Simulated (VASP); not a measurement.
Input of a VASP 6.6.1 run:

File INCAR:

```
SYSTEM = AgCl
  PREC = Accurate
  ENCUT = 520
  EDIFF = 1E-6
  ISMEAR = 0
  SIGMA = 0.02
  LREAL = .False.
  LASPH = .True.
  NELM = 80
  ALGO = Normal
  ISIF = 2
  LWAVE = .False.
  LCHARG = .False.
  GGA = PS
  NBANDS = 16
```

The input KPOINTS:

```
regular mesh
0
Gamma
  8 8 8
  0 0 0
```

The input POSCAR:

```
AgCl
1.0
    0.0000000000      2.7227618645      2.7227618645
    2.7227618645      0.0000000000      2.7227618645
    2.7227618645      2.7227618645      0.0000000000
Ag Cl
1 1
Direct
    0.5000000000      0.5000000000      0.5000000000
    0.0000000000      0.0000000000      0.0000000000
```

Potentials or basis: VASP PAW PBE potentials, release 64 (Ag, Cl).

Launch:

```bash
$ cat potpaw_PBE.64/Ag/POTCAR potpaw_PBE.64/Cl/POTCAR > POTCAR
$ mpirun -np 1 vasp_std > vasp.out
```

(1) Predict the band gap on the k mesh.

(2) What does it give for the pressure?

Answers

(1) 0.72 eV (least direct gap 3.23 eV).

(2) 0.0 GPa.

Caveat: the cell differs from its parent crystal (strained); semilocal functionals underestimate gaps, and a narrow one can read as zero; the PAW data sets were made with another functional, which shifts forces and pressure a little.

Cost: the PBEsol single point behind this (2 atoms in its input) needed 24 s of wall time on one MPI rank of Intel Xeon Platinum 8259CL (Skylake/Cascade Lake). The host was shared with other jobs.
